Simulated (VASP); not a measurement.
Here is a VASP 6.6.1 calculation.

INCAR

```
SYSTEM = AgBr
PREC     = Accurate       ! precision mode
ENCUT    = 500            ! plane-wave cutoff, eV
EDIFF    = 1E-6           ! SCF threshold, eV
ISMEAR   = -1             ! smearing method
SIGMA    = 0.05           ! smearing width, eV
LREAL    = .FALSE.        ! projectors in reciprocal space
LASPH    = .TRUE.         ! aspherical terms in the spheres
NELM     = 120            ! most SCF steps
ALGO     = Normal         ! electronic algorithm
ISIF     = 2              ! what is computed and relaxed
LWAVE    = .FALSE.        ! write WAVECAR
LCHARG   = .FALSE.        ! write CHGCAR
GGA      = B5             ! functional
ALDAX    = 1.0          
AGGAX    = 1.0          
AGGAC    = 1.0          
ALDAC    = 0.0          
IVDW     = 13             ! dispersion correction
VDW_S6   = 1.0          
VDW_S8   = 2.34076671   
VDW_A1   = 0.44488865   
VDW_A2   = 4.0933009    
NBANDS   = 16             ! bands
GGA_COMPAT= .FALSE.
```

KPOINTS

```
regular mesh
0
G
  8 8 8
  0 0 0
```

File POSCAR:

```
AgBr
1.0
    0.0000000000      2.8701500000      2.8701500000
    2.8701500000      0.0000000000      2.8701500000
    2.8701500000      2.8701500000      0.0000000000
Ag Br
1 1
Direct
    0.0000000000      0.0000000000      0.0000000000
    0.5000000000      0.5000000000      0.5000000000
```

Potentials or basis: VASP PAW PBE potentials, release 64 (Ag, Br).

Run with:

```bash
$ cat potpaw_PBE.64/Ag/POTCAR potpaw_PBE.64/Br/POTCAR > POTCAR
$ mpirun -np 1 vasp_std > vasp.out
```

(1) Predict the dispersion energy per atom.

(2) Predict the pressure.

(3) Estimate the band gap on the k mesh.

Results:

(1) -0.716 eV.

(2) 1.3 GPa.

(3) 0.75 eV (least direct gap 2.65 eV).

Caveat: semilocal functionals underestimate gaps, and a narrow one can read as zero; the PAW data sets were made with another functional, which shifts forces and pressure a little.

Timing: the BLYP+D4 single point behind this (2 atoms in its input) took 53 s (wall time) on one MPI rank of Intel Xeon 8259CL. The host was shared, so the time is rough.
